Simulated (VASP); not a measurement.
# Ge2Pd (P6/mmm) in VASP: relaxation of cell and atoms with PBE

Aim: the relaxation of cell and atoms of Ge2Pd with PBE.

Program: VASP 6.6.1. These are calculated values, not measurements. Logs are shortened: lines on timing, memory, paths and dates and some standing lists are left out, and cuts for length are marked.

### Step 1. The cell of the first run

It takes space group P6/mmm (No. 191, hexagonal). Conventional cell: a = 3.515 Å, b = 3.515 Å, c = 6.032 Å, α = 90.00°, β = 90.00°, γ = 120.00°. Ge (site symmetry 6mm) has 1 Pd at 1.75 Å within 2.3 Å. Within 2.3 Å of Pd (site symmetry 6/mmm) lie 2 Ge at 1.75 Å.

The cell was generated, and may not be a known phase.

### Step 2. Relaxation of cell and atoms, PBE

The input, INCAR:

```
SYSTEM = Ge2Pd
ALGO = All
EDIFF = 1E-7
EDIFFG = -0.04
ENCUT = 620
GGA = PE
GGA_COMPAT = .FALSE.
IBRION = 2
ISEARCH = 1
ISIF = 3
ISMEAR = 0
KPAR = 4
LASPH = .TRUE.
LCHARG = .FALSE.
LREAL = .FALSE.
LWAVE = .FALSE.
NELM = 300
NELMIN = 4
NSW = 90
PREC = Accurate
SIGMA = 0.1
```

The input, KPOINTS:

```
k-points
0
G
  6 6 4
  0 0 0
```

The input, POSCAR:

```
Ge2Pd
1.0
    3.5147710300      0.0000000000      0.0000000000
   -1.7573855200      3.0438810000      0.0000000000
    0.0000000000      0.0000000000      6.0322810400
Ge Pd
2 1
Direct
    0.0000000000      0.0000000000      0.2908737100
    0.0000000000      0.0000000000      0.7091262900
    0.0000000000      0.0000000000      0.0000000000
```

Potentials or basis: VASP PAW PBE potentials, release 64 (Ge_d, Pd).

On the command line:

```
cat potpaw_PBE.64/Ge_d/POTCAR potpaw_PBE.64/Pd/POTCAR > POTCAR
mpirun -np 4 vasp_std > vasp.out
```

OUTCAR:

```text
SYSTEM = Ge2Pd
   EDIFF = 1E-7
   EDIFFG = -0.04
   ENCUT = 620
   GGA = PE
   IBRION = 2
   ISIF = 3
   ISMEAR = 0
   LASPH = .TRUE.
   LREAL = .FALSE.
   NELM = 300
   NELMIN = 4
   NSW = 90
   PREC = Accurate

 ion  position               nearest neighbor table
   1  0.000  0.000  0.291-   3 1.75   2 2.52
   2  0.000  0.000  0.709-   3 1.75   1 2.52
   3  0.000  0.000  0.000-   1 1.75   2 1.75

  LATTYP: Found a hexagonal cell.
 ALAT       =     3.5147710300
 C/A-ratio  =     1.7162657222

  Lattice vectors:

 A1 = (   3.5147710300,   0.0000000000,   0.0000000000)
 A2 = (  -1.7573855200,   3.0438810000,   0.0000000000)
 A3 = (   0.0000000000,   0.0000000000,   6.0322810400)

Analysis of symmetry for initial positions (statically):
=====================================================================
 Subroutine PRICEL returns:
 Original cell was already a primitive cell.

 Routine SETGRP: Setting up the symmetry group for a
 hexagonal supercell.

 Subroutine GETGRP returns: Found 24 space group operations
 (whereof 24 operations were pure point group operations)
 out of a pool of 24 trial point group operations.

The static configuration has the point symmetry D_6h.

Analysis of symmetry for dynamics (positions and initial velocities):
=====================================================================
 Subroutine PRICEL returns:
 Original cell was already a primitive cell.

 Routine SETGRP: Setting up the symmetry group for a
 hexagonal supercell.

 Subroutine GETGRP returns: Found 24 space group operations
 (whereof 24 operations were pure point group operations)
 out of a pool of 24 trial point group operations.

The dynamic configuration has the point symmetry D_6h.

 Subroutine INISYM returns: Found 24 space group operations
 (whereof 24 operations are pure point group operations),
 and found     1 'primitive' translations

----------------------------------------------------------------------------------------

                                     Primitive cell

  volume of cell :      64.5366

  direct lattice vectors                    reciprocal lattice vectors
     3.514771030  0.000000000  0.000000000     0.284513555  0.164263978  0.000000000
    -1.757385520  3.043881000  0.000000000     0.000000000  0.328527955  0.000000000
     0.000000000  0.000000000  6.032281040     0.000000000  0.000000000  0.165774770

  length of vectors
     3.514771030  3.514771032  6.032281040     0.328527955  0.328527955  0.165774770

  position of ions in fractional coordinates (direct lattice)
     0.000000000  0.000000000  0.290873710
     0.000000000  0.000000000  0.709126290
     0.000000000  0.000000000  0.000000000

  ion indices of the primitive-cell ions
   primitive index   ion index
                 1           1
                 2           2
                 3           3

----------------------------------------------------------------------------------------

 KPOINTS: k-points

Automatic generation of k-mesh.
 Grid dimensions read from file:
 generate k-points for:    6    6    4

 Generating k-lattice:

  Cartesian coordinates                     Fractional coordinates (reciprocal lattice)
     0.047418926  0.027377330  0.000000000     0.166666667  0.000000000  0.000000000
     0.000000000  0.054754659  0.000000000     0.000000000  0.166666667  0.000000000
     0.000000000  0.000000000  0.041443692     0.000000000  0.000000000  0.250000000

  Length of vectors
     0.054754659  0.054754659  0.041443692

  Shift w.r.t. Gamma in fractional coordinates (k-lattice)
     0.000000000  0.000000000  0.000000000

 Subroutine IBZKPT returns following result:
 ===========================================

 Found     21 irreducible k-points:

 Following reciprocal coordinates:
            Coordinates               Weight
  0.000000  0.000000  0.000000      1.000000
  0.166667  0.000000  0.000000      6.000000
  0.333333  0.000000  0.000000      6.000000
  0.500000  0.000000  0.000000      3.000000
  0.166667  0.166667  0.000000      6.000000
  0.333333  0.166667  0.000000     12.000000
[... 13 lines left out ...]
  0.333333  0.166667  0.500000     12.000000
  0.333333  0.333333  0.500000      2.000000
   k-points           NKPTS =     21   k-points in BZ     NKDIM =     21   number of bands    NBANDS=     23
   number of dos      NEDOS =    301   number of ions     NIONS =      3
   total plane-waves  NPLWV =  45000
   dimension x,y,z NGX =    30 NGY =   30 NGZ =   50
   dimension x,y,z NGXF=    60 NGYF=   60 NGZF=  100
   ions per type =               2   1
   NGX,Y,Z   is equivalent  to a cutoff of  14.19, 14.19, 13.78 a.u.
   NGXF,Y,Z  is equivalent  to a cutoff of  28.38, 28.38, 27.56 a.u.
 SYSTEM =  Ge2Pd
   PREC   = accura    normal or accurate (medium, high low for compatibility)
   ISTART =      0    job   : 0-new  1-cont  2-samecut
   ICHARG =      2    charge: 1-file 2-atom 10-const
   ISPIN  =      1    spin polarized calculation?
   LNONCOLLINEAR =      F non collinear calculations
   LSORBIT =      F    spin-orbit coupling
   LASPH  =      T    aspherical Exc in radial PAW
   ENCUT  =  620.0 eV  45.57 Ry    6.75 a.u.   7.14  7.14 12.25*2*pi/ulx,y,z
   NELM   =    300;   NELMIN=  4; NELMDL= -5     # of ELM steps
   EDIFF  = 0.1E-06   stopping-criterion for ELM
   LREAL  =      F    real-space projection
   EDIFFG = -.4E-01   stopping-criterion for IOM
   NSW    =     90    number of steps for IOM
   IBRION =      2    ionic relax: 0-MD 1-quasi-New 2-CG
   NFREE  =      1    steps in history (QN), initial steepest desc. (CG)
   ISIF   =      3    stress and relaxation
   ISYM   =      2    0-nonsym 1-usesym 2-fastsym
   POTIM  = 0.5000    time-step for ionic-motion
   TEBEG  =    0.0;   TEEND  =   0.0 temperature during run
   PSTRESS=    0.0 pullay stress
   NELECT =      38.0000    total number of electrons
   NUPDOWN=      -1.0000    fix difference up-down
   EMIN   =  10.00;   EMAX   =-10.00  energy-range for DOS
   EFERMI =   0.00;   METHOD = LEGACY
   ISMEAR =     0;   SIGMA  =   0.10  broadening in eV -4-tet -1-fermi 0-gaus
   EFERMI_NEDOS =   21; number of points for ismear=-14 and -15
   IALGO  =     58    algorithm
   IMIX   =      4    mixing-type and parameters
     AMIX     =   0.40;   BMIX     =  1.00
     AMIX_MAG =   1.60;   BMIX_MAG =  1.00
  volume/ion in A,a.u.               =      21.51       145.17
  Fermi-wavevector in a.u.,A,eV,Ry     =   1.372147  2.592982 25.616873  1.882787
  Thomas-Fermi vector in A             =   2.497780
   LORBIT       =      0    0 simple, 1 ext, 2 COOP (PROOUT), +10 PAW based schemes
   GGA     = PE    functional components
   LHFCALC =     F    Hartree Fock is set to
   AEXX    =    0.0000 exact exchange contribution
   IVDW    =     0    specifies the selected vdW correction
   LEPSILON=     F    determine dielectric tensor
   LRPA    =     F    only Hartree local field effects (RPA)
 conjugate gradient relaxation of ions
 non-spin polarized calculation
 Gauss-broadening in eV      SIGMA  =   0.10
  energy-cutoff  :      620.00
  volume of cell :       64.54
 maximum number of plane-waves:      2286
 NGX is ok and might be reduce to    30

--------------------------------------- Ionic step        1  -------------------------------------------

 number of electron      38.0000000 magnetization

 Free energy of the ion-electron system (eV)
  ---------------------------------------------------
  ext. energy  EPLUGINS =         0.00000000
  ---------------------------------------------------
  free energy    TOTEN  =        -2.12684700 eV

  energy without entropy =       -2.11337455  energy(sigma->0) =       -2.12011078

------------------------ aborting loop because EDIFF is reached ----------------------------------------

  FORCE on cell =-STRESS in cart. coord.  units (eV):
  Direction    XX          YY          ZZ          XY          YZ          ZX
  --------------------------------------------------------------------------------------
  -------------------------------------------------------------------------------------
  Total       -1.9064678     -1.9064678     85.6983482      0.0000000      0.0000000     -0.0000000
  in kB      -47.3297041    -47.3297040   2127.5352217      0.0000001      0.0000000     -0.0000000
  external PRESSURE =     677.6252712 kB  Pullay stress =       0.0000000 kB
[... 92 lines left out ...]
  FREE ENERGIE OF THE ION-ELECTRON SYSTEM (eV)
  ---------------------------------------------------
  free  energy   TOTEN  =        35.7868232002 eV

  energy  without entropy=       35.7918640587  energy(sigma->0) =       35.78934363

 E-fermi :   4.2702     XC(G=0):  -9.9819

 val. band max:        4.1705399336   @ k =   0.3333   0.1667   0.0000
 cond. band min:       4.3967727103   @ k =   0.3333   0.1667   0.2500
 fundamental gap:      0.2262327767
 Fermi energy:         4.2702100984

 k-point     1 :       0.0000    0.0000    0.0000
  band No.  band energies     occupation
      1     -20.6577      2.00000
      2     -20.6296      2.00000
      3     -20.6296      2.00000
      4     -20.6193      2.00000
      5     -20.6193      2.00000
      6     -20.5620      2.00000
[... 535 lines left out ...]
     22       4.0924      1.98806
     23       7.8258      0.00000

[... ionic steps 4 to 41 ...]

--------------------------------------- Ionic step       42  -------------------------------------------

 number of electron      37.9999983 magnetization

------------------------ aborting loop because EDIFF is reached ----------------------------------------

  FORCE on cell =-STRESS in cart. coord.  units (eV):
  Direction    XX          YY          ZZ          XY          YZ          ZX
  --------------------------------------------------------------------------------------
  -------------------------------------------------------------------------------------
  Total       -0.2368245     -0.2368245      0.2192229      0.0000000      0.0000000     -0.0000000
  in kB       -6.9470714     -6.9470714      6.4307434      0.0000000      0.0000000     -0.0000000
  external PRESSURE =      -2.4877998 kB  Pullay stress =       0.0000000 kB
[... 59 lines left out ...]
  energy  without entropy=      -14.0971375584  energy(sigma->0) =      -14.10224332

--------------------------------------- Ionic step       44  -------------------------------------------

 number of electron      37.9999989 magnetization

 Free energy of the ion-electron system (eV)
  ---------------------------------------------------
  ext. energy  EPLUGINS =         0.00000000
  ---------------------------------------------------
  free energy    TOTEN  =       -14.10897199 eV

  energy without entropy =      -14.09874688  energy(sigma->0) =      -14.10385944

 E-fermi :   6.9811     XC(G=0): -11.5670

 val. band max:        6.9646823300   @ k =   0.5000   0.0000   0.5000
 cond. band min:       6.9975064307   @ k =   0.3333   0.1667   0.5000
 fundamental gap:      0.0328241007
 Fermi energy:         6.9810892054

 k-point     1 :       0.0000    0.0000    0.0000
  band No.  band energies     occupation
      1     -17.6439      2.00000
      2     -17.6028      2.00000
      3     -17.6028      2.00000
      4     -17.5999      2.00000
      5     -17.5999      2.00000
      6     -17.5760      2.00000
[... 565 lines left out ...]
  FREE ENERGIE OF THE ION-ELECTRON SYSTEM (eV)
  ---------------------------------------------------
  free  energy   TOTEN  =       -14.1089719938 eV

  energy  without entropy=      -14.0987470603  energy(sigma->0) =      -14.10385953

 reached required accuracy - stopping structural energy minimisation
```

Wall time 35 min (4 MPI ranks of Intel Xeon Platinum 8259CL at 2.50GHz (Skylake/Cascade Lake), shared host); peak memory 0.26 GiB.

Results:

```yaml
Free_energy: -14.1090 eV
Relaxed_volume: 18.16 Å³/atom
Relaxed_cell: a = 2.829 Å, b = 2.829 Å, c = 7.860 Å, α = 90.00°, β = 90.00°, γ = 120.00°
Space_group_after_relaxing_to_0.1_Å: P6/mmm (No. 191)
Pressure_after_relaxing: 0.1 GPa
Largest_force_after_relaxing: 0.027 eV/Å
Band_gap_on_the_k_mesh: zero (bands 19 and 20 overlap by 2.69 eV)
```

Forces on the atoms (eV/Å):
```
Ge   0.000  0.000 -0.027
Ge   0.000  0.000  0.027
Pd   0.000  0.000  0.000
```

Stress tensor (GPa, compression positive):
```
0.08 0.00 0.00
0.00 0.08 0.00
0.00 0.00 0.21
```

Final structure:
```yaml
crystal:
  lattice:
    - [2.82931, 0.00000, 0.00000]
    - [-1.41465, 2.45025, 0.00000]
    - [0.00000, 0.00000, 7.86007]
  atoms:
    - { symbol: Ge, position: [0.00000, 0.00000, 0.31942] }
    - { symbol: Ge, position: [0.00000, 0.00000, 0.68058] }
    - { symbol: Pd, position: [0.00000, 0.00000, 0.00000] }
```

Levels at points of the mesh, in eV from the Fermi level:
| k point | band 17 | band 18 | band 19 | band 20 | band 21 | band 22 |
| --- | --- | --- | --- | --- | --- | --- |
| (0.00, 0.00, 0.00) | -1.21 | -1.21 | -0.59 | 2.02 | 9.49 | 9.49 |
| (0.50, 0.00, 0.00) | -1.95 | -1.66 | -0.02 | 1.95 | 2.08 | 5.14 |
| (0.00, 0.00, 0.50) | -2.27 | -1.21 | -1.21 | 6.56 | 9.71 | 9.71 |
| (0.50, 0.00, 0.50) | -1.67 | -1.31 | -0.03 | -0.02 | 2.91 | 4.54 |

Caveat: the volume moved by over 15 % at a fixed basis, so the end points are rough.

The gap in the log of VASP goes by the Fermi energy; the results here count the filled bands.